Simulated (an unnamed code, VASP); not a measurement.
Ga in VASP and in the unnamed code

File INCAR:

```
SYSTEM = Ga
PREC = Accurate
ENCUT = 520
EDIFF = 1E-6
ISMEAR = 0
SIGMA = 0.1
LREAL = .FALSE.
LASPH = .TRUE.
NELM = 100
ALGO = Normal
ISIF = 2
LWAVE = .FALSE.
LCHARG = .TRUE.
GGA = PE
LELF = .TRUE.
LVHAR = .TRUE.
NBANDS = 34
```

File KPOINTS:

```
regular mesh
0
G
  8 8 7
  0 0 0
```

Contents of POSCAR:

```
Ga
1.0
    2.3107968683     -3.8729233244      0.0000000000
    2.3107968683      3.8729233244      0.0000000000
    0.0000000000      0.0000000000      4.5463111460
Ga
4
Direct
    0.8442122196      0.1557877804      0.0839449706
    0.6557877804      0.3442122196      0.5839449706
    0.1557877804      0.8442122196      0.9160550294
    0.3442122196      0.6557877804      0.4160550294
```

Input for the unnamed code:

```yaml
crystal:
  lattice:
    - [2.3107968683, -3.8729233244, 0.0]
    - [2.3107968683, 3.8729233244, 0.0]
    - [0.0, 0.0, 4.546311146]
  atoms:
    - { symbol: Ga, position: [0.8442122196, 0.1557877804, 0.0839449706] }
    - { symbol: Ga, position: [0.6557877804, 0.3442122196, 0.5839449706] }
    - { symbol: Ga, position: [0.1557877804, 0.8442122196, 0.9160550294] }
    - { symbol: Ga, position: [0.3442122196, 0.6557877804, 0.4160550294] }
hamiltonian:
  xc: pbe
  pseudopotentials:
    kind: paw
    paw:
      Ga: "pseudopotentials/Ga.paw"
basis:
  ecutwfc: 420
  fft_grid_basis: typed
kpoints:
  mp_grid: { grid: [8, 8, 7], shift: [0, 0, 0] }
magnetization:
  spin_polarized: false
scf:
  occupations: { method: gaussian, width: 0.1 }
  lower_state_search: "off"
output:
  stress: true
```

Alike in both runs: task single point; functional PBE; k mesh 8 × 8 × 7; occupations gaussian, width 0.1 eV; no spin polarisation.

|  | VASP | unnamed code |
| --- | --- | --- |
| version | VASP 6.6.1 | unnamed code |
| potentials or method | VASP PAW PBE potentials, release 64 (Ga_d) | plane waves (420 eV) with PAW, scalar-relativistic |
| plane-wave cutoff (eV) | 520 | 420 |
| valence electrons in the cell | 52 | 52 |

The unnamed code gave:

```
pressure (GPa) : 0.0
```

**Question.** Which values does VASP return?

**Answer.** Pressure (GPa): 0.1.

With one functional, cell and mesh, what is left measures potentials, basis and numerics.

How long it took:

- unnamed code: 14 s of wall time on 1 thread of an Intel Xeon Platinum 8259CL (Skylake/Cascade Lake), started by `dft run input.yaml --threads 1 --pin off --max-ram 3584MiB --backend cpu --events-out ev --progress --plain --runs-dir out`.

Each run was timed once on a shared host, so it is rough. A run may also have computed things that aren't shown. The unnamed code was a development build. These times show the scale of the cost.
